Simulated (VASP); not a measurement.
# Al16SiH4 in VASP: further runs, part 2 of 2

VASP 6.6.1.

### Step 3. Single point, LDA

File INCAR:

```
PREC = Accurate
ENCUT = 400
EDIFF = 1E-6
ISMEAR = -1
SIGMA = 0.1
LREAL = False
LASPH = True
NELM = 120
ALGO = Normal
ISIF = 2
LWAVE = False
LCHARG = False
GGA = CA
NBANDS = 44
GGA_COMPAT = False
NELMDL = -8
```

File KPOINTS:

```
regular mesh
0
Gamma
  3 3 1
```

File POSCAR:

```
Al16SiH4
1.0
    5.7275650000      0.0000000000      0.0000000000
    2.8637820000      4.9602170000      0.0000000000
    0.0000000000      0.0000000000     19.0148060000
Al Si H
16 1 4
Direct
    0.0000000000      0.0000000000      0.0525905970
    0.4999999127      0.0000000000      0.0525905970
    0.0000000504      0.4999998992      0.0525905970
    0.5000001377      0.4999998992      0.0525905970
    0.1733384525      0.1619078359      0.1740787679
    0.6689877047      0.1683708596      0.1751938989
    0.1670720644      0.6646364463      0.1747643915
    0.6645000051      0.6709103654      0.1745264716
   -0.1613746822      0.3405147396      0.2987912156
    0.3425731113      0.3374398741      0.2985041236
   -0.1611471950      0.8433082666      0.2987658144
    0.3423820248      0.8508841448      0.2975186284
   -0.0116321374      0.0205964779      0.4209137869
    0.4799166570     -0.0018527415      0.4411905123
    0.0050049763      0.5131450902      0.4172150902
    0.4900545017      0.5214824271      0.4171921607
    0.5817356278      0.8917670336      0.5684103219
    0.7113086108      0.2710226186      0.4764368356
    0.4710460344      0.7171363672      0.5936706375
    0.8814768035      0.7290360482      0.5809318801
    0.4753787003      1.1292090648      0.6174077190
```

Potentials or basis: VASP PAW LDA potentials, release 64 (Al, Si, H).

Started as:

```bash
$ cat potpaw_LDA.64/Al/POTCAR potpaw_LDA.64/Si/POTCAR potpaw_LDA.64/H/POTCAR > POTCAR
$ mpirun -np 1 vasp_std > vasp.out
```

OUTCAR:

```text
PREC = Accurate
   ENCUT = 400
   EDIFF = 1E-6
   ISMEAR = -1
   LREAL = False
   LASPH = True
   NELM = 120
   ISIF = 2
   GGA = CA
   NELMDL = -8

 ion  position               nearest neighbor table
   1  0.000  0.000  0.053-   5 2.85   6 2.85   7 2.86   2 2.86   4 2.86   3 2.86   3 2.86   2 2.86
                             4 2.86
   2  0.500  0.000  0.053-   5 2.82   8 2.84   1 2.86   3 2.86   4 2.86   4 2.86   1 2.86   3 2.86
                             6 2.87
   3  0.000  0.500  0.053-   7 2.85   8 2.85   5 2.85   4 2.86   2 2.86   1 2.86   1 2.86   4 2.86
                             2 2.86
   4  0.500  0.500  0.053-   7 2.85   6 2.85   8 2.85   3 2.86   1 2.86   2 2.86   2 2.86   3 2.86
                             1 2.86
   5  0.173  0.162  0.174-  12 2.81   8 2.81   2 2.82   1 2.85   3 2.85   6 2.86   7 2.86   7 2.87
                             6 2.87   9 2.90   8 2.91  10 2.92
   6  0.669  0.168  0.175-  10 2.85  11 2.85   1 2.85   4 2.85   5 2.86   7 2.86   8 2.86   8 2.87
                             7 2.87   2 2.87   5 2.87   9 2.90
   7  0.167  0.665  0.175-   3 2.85   4 2.85   1 2.86   6 2.86  10 2.86   8 2.86   5 2.86   5 2.87
                            11 2.87   8 2.87   6 2.87  12 2.94
   8  0.665  0.671  0.175-   5 2.81  12 2.83   2 2.84   4 2.85   3 2.85   7 2.86   6 2.86   6 2.87
                             7 2.87   9 2.88   5 2.91  11 2.92
   9  0.839  0.341  0.299-  15 2.81  13 2.81  16 2.84  12 2.85  11 2.85  10 2.85   8 2.88  10 2.88
                            11 2.88  12 2.88   5 2.90   6 2.90
  10  0.343  0.337  0.299-  12 2.79  16 2.79  15 2.81  11 2.84   6 2.85   9 2.85   7 2.86   9 2.88
                            11 2.89   5 2.92  12 2.94  14 3.20
  11  0.839  0.843  0.299-  15 2.78  12 2.82  13 2.83  10 2.84   9 2.85   6 2.85   7 2.87   9 2.88
                            10 2.89  12 2.91   8 2.92  14 3.24
  12  0.342  0.851  0.298-  10 2.79  16 2.80   5 2.81  11 2.82   8 2.83   9 2.85   9 2.88  11 2.91
                            13 2.93  10 2.94   7 2.94  14 3.08
  13  0.988  0.021  0.421-  18 1.85  14 2.78   9 2.81  11 2.83  15 2.86  16 2.86  16 2.87  15 2.87
                            12 2.93  14 3.00
  14  0.480  0.998  0.441-  17 2.49  16 2.74  13 2.78  15 2.88  15 2.94  13 3.00  16 3.06  12 3.08
                            10 3.20  11 3.24
  15  0.005  0.513  0.417-  11 2.78  16 2.80   9 2.81  10 2.81  13 2.86  13 2.87  14 2.88  16 2.93
                            14 2.94
  16  0.490  0.521  0.417-  18 1.76  14 2.74  10 2.79  15 2.80  12 2.80   9 2.84  13 2.86  13 2.87
                            15 2.93  14 3.06
  17  0.582  0.892  0.568-  21 1.50  19 1.51  20 1.51  14 2.49
[... 196 lines left out ...]

 number of electron      56.0000001 magnetization

 Free energy of the ion-electron system (eV)
  ---------------------------------------------------
  ext. energy  EPLUGINS =         0.00000000
  ---------------------------------------------------
  free energy    TOTEN  =       -83.11643956 eV

  energy without entropy =      -82.90934213  energy(sigma->0) =      -83.01289084

 E-fermi :   2.0367     XC(G=0):  -6.8141

 val. band max:        2.0273206819   @ k =   0.0000   0.0000   0.0000
 cond. band min:       2.0600765487   @ k =   0.3333   0.3333   0.0000
 fundamental gap:      0.0327558668
 Fermi energy:         2.0366874472

 k-point     1 :       0.0000    0.0000    0.0000
  band No.  band energies     occupation
      1      -8.6866      2.00000
      2      -7.7982      2.00000
      3      -6.7604      2.00000
      4      -6.0264      2.00000
      5      -4.3029      2.00000
      6      -3.1617      2.00000
[... 204 lines left out ...]
     39       4.9144      0.00000
     40       5.0664      0.00000
 [bands above 40 left out]

------------------------ aborting loop because EDIFF is reached ----------------------------------------

  FORCE on cell =-STRESS in cart. coord.  units (eV):
  Direction    XX          YY          ZZ          XY          YZ          ZX
  --------------------------------------------------------------------------------------
  -------------------------------------------------------------------------------------
  Total      -10.3397695    -10.2657367     -3.3180959      1.0263387     -0.0382580     -0.2873460
  in kB      -30.6661204    -30.4465510     -9.8409474      3.0439583     -0.1134672     -0.8522228
  external PRESSURE =     -23.6512063 kB  Pullay stress =       0.0000000 kB

 VOLUME and BASIS-vectors are now :
 -----------------------------------------------------------------------------
  energy-cutoff  :      400.00
  volume of cell :      540.21
      direct lattice vectors                 reciprocal lattice vectors
     5.727565000  0.000000000  0.000000000     0.174594265 -0.100802024  0.000000000
     2.863782000  4.960217000  0.000000000     0.000000000  0.201604083  0.000000000
     0.000000000  0.000000000 19.014806000     0.000000000  0.000000000  0.052590597

 POSITION                                       TOTAL-FORCE (eV/Angst)
 -----------------------------------------------------------------------------------
      0.00000      0.00000      1.00000         0.017771     -0.022761      0.123208
      2.86378      0.00000      1.00000        -0.016180     -0.012748      0.044644
      1.43189      2.48011      1.00000         0.034569      0.023130     -0.029374
      4.29567      2.48011      1.00000        -0.004122      0.030443      0.138668
      1.45648      0.80310      3.31007        -0.006653     -0.001265      0.006767
      4.31385      0.83516      3.33128         0.000903     -0.005360      0.010261
[... 13 lines left out ...]
      7.13652      3.61618     11.04631         0.009936      0.020725     -0.059974
      3.09279      0.64090     11.73989        -0.000113      0.045034     -0.066675
 -----------------------------------------------------------------------------------
    total drift:                               -0.000029     -0.000071      0.000207

  FREE ENERGIE OF THE ION-ELECTRON SYSTEM (eV)
  ---------------------------------------------------
  free  energy   TOTEN  =       -83.1164395562 eV

  energy  without entropy=      -82.9093421281  energy(sigma->0) =      -83.01289084
```

It took 4.1 min on 1 thread of Intel Xeon 8481C, shared host; peak memory 0.39 GiB.

What came out:

- Free energy: -83.1164 eV
- Largest force: 0.205 eV/Å
- Band gap on the k mesh: zero (bands 28 and 29 overlap by 0.54 eV)

Forces in eV/Å, atoms in the order of the input:
```
Al   0.018 -0.023  0.123
Al  -0.016 -0.013  0.045
Al   0.035  0.023 -0.029
Al  -0.004  0.030  0.139
Al  -0.007 -0.001  0.007
Al   0.001 -0.005  0.010
Al  -0.007 -0.005  0.003
Al  -0.003  0.005  0.006
Al   0.006  0.015  0.004
Al   0.010  0.022  0.011
Al   0.006  0.012  0.018
Al   0.005  0.003  0.001
Al   0.025 -0.027 -0.018
Al  -0.030  0.022 -0.055
Al   0.006  0.026  0.014
Al   0.008 -0.004  0.022
Si   0.001  0.027 -0.061
H   -0.048 -0.194 -0.045
H   -0.014  0.021 -0.068
H    0.010  0.021 -0.060
H    0.000  0.045 -0.067
```

Levels at points of the mesh, in eV from the Fermi level:
| k point | band 25 | band 26 | band 27 | band 28 | band 29 | band 30 | band 31 | band 32 |
| --- | --- | --- | --- | --- | --- | --- | --- | --- |
| (0.00, 0.00, 0.00) | -2.07 | -2.00 | -1.28 | -1.10 | -0.24 | -0.20 | -0.12 | -0.01 |

Caveat: the k points lie up to 0.42 Å⁻¹ apart, too coarse for converged energies and pressures of a metal; there is no dipole correction, which matters where the two faces differ.

### Step 4. Single point, LDA

File INCAR:

```
ALGO = Normal ; EDIFF = 1E-6
ENCUT = 400 ; GGA_COMPAT = F
ISIF = 2 ; ISMEAR = -1
LASPH = T ; LCHARG = T
LELF = T ; LREAL = F
LVHAR = T ; LWAVE = F
NBANDS = 44 ; NELM = 120
NELMDL = -8 ; PREC = Accurate
SIGMA = 0.1
```

File KPOINTS:

```
k-points
0
Gamma
  3 3 1
```

File POSCAR:

```
Al16SiH4
1.0
    5.7275650000      0.0000000000      0.0000000000
    2.8637820000      4.9602170000      0.0000000000
    0.0000000000      0.0000000000     19.0148060000
Al Si H
16 1 4
Direct
    0.0000000000      0.0000000000      0.0525905970
    0.4999999127      0.0000000000      0.0525905970
    0.0000000504      0.4999998992      0.0525905970
    0.5000001377      0.4999998992      0.0525905970
    0.1633041573      0.1678636237      0.1717547894
    0.6641629354      0.1689460360      0.1723255551
    0.1630301878      0.6692461237      0.1701415728
    0.6652593387      0.6669079196      0.1719812445
   -0.1694697660      0.3356502347      0.2926972802
    0.3236291022      0.3467747480      0.2893180188
   -0.1655126791      0.8338929527      0.2902740633
    0.3271065330      0.8366073500      0.2894797349
   -0.0072228882      0.0089439635      0.4147420174
    0.4887479633      0.0158696686      0.4057448180
   -0.0128138719      0.5129616305      0.4149750989
    0.4926473725      0.5114104887      0.4123317377
    0.6650013083      0.7220678047      0.6110039724
    0.5124811510      0.8138297175      0.5427663580
    0.6457669100      0.4946029579      0.6439398856
    0.9556074037      0.6236995277      0.5953624770
    0.5508470304      0.9549273752      0.6611111888
```

Started as:

```bash
$ cat potpaw_LDA.64/Al/POTCAR potpaw_LDA.64/Si/POTCAR potpaw_LDA.64/H/POTCAR > POTCAR
$ mpirun -np 1 vasp_std > vasp.out
```

It took 3.1 min on 1 thread of Intel Xeon 8481C, shared host; peak memory 0.38 GiB.

Results (log left out):

| Item | Value |
| --- | --- |
| Free energy | -83.1884 eV |
| Largest force | 0.252 eV/Å |
| Band gap on the k mesh | zero (bands 28 and 29 overlap by 0.33 eV) |

Forces in eV/Å, atoms in the order of the input:
```
Al  -0.007  0.014 -0.166
Al  -0.006 -0.004 -0.140
Al  -0.018  0.001 -0.168
Al   0.007  0.003 -0.161
Al   0.014  0.016  0.038
Al   0.001  0.001  0.021
Al   0.013  0.005  0.097
Al  -0.005  0.016  0.022
Al  -0.002  0.015 -0.005
Al   0.009 -0.102  0.151
Al  -0.065  0.066  0.084
Al   0.056  0.030  0.102
Al  -0.007  0.006 -0.031
Al   0.004 -0.045  0.248
Al   0.037 -0.029 -0.055
Al  -0.024 -0.013  0.019
Si   0.009 -0.016  0.049
H   -0.091 -0.057  0.030
H   -0.058  0.055 -0.120
H    0.045  0.069  0.017
H    0.085 -0.033 -0.032
```

Levels at points of the mesh, in eV from the Fermi level:
```csv
k point,band 23,band 24,band 25,band 26,band 27,band 28,band 29,band 30,band 31,band 32
"(0.00, 0.00, 0.00)",-2.67,-2.65,-2.14,-2.13,-2.08,-0.37,-0.17,-0.16,-0.11,0.02
```

Caveat: the k points lie up to 0.42 Å⁻¹ apart; there is no dipole correction, which matters where the two faces differ.

### Step 5. Overview

```tsv
cell	gap on the mesh (eV)	largest force (eV/Å)
as given, atomic positions A	none	0.04
as given, atomic positions B	none	0.21
as given, atomic positions C	none	0.25
```

Alike in all rows: task single point; level LDA; potentials or basis VASP PAW LDA potentials, release 64 (Al, Si, H); no spin polarisation; k mesh 3 × 3 × 1; cutoff (eV) 400; smearing fermi-dirac 0.1 eV.

Caveats: all runs use coarse meshes; there is no dipole correction, which matters where the two faces differ.

Absolute energies hang on the potentials; compare differences alone.

The gap in the log of VASP goes by the Fermi energy; the results here count the filled bands.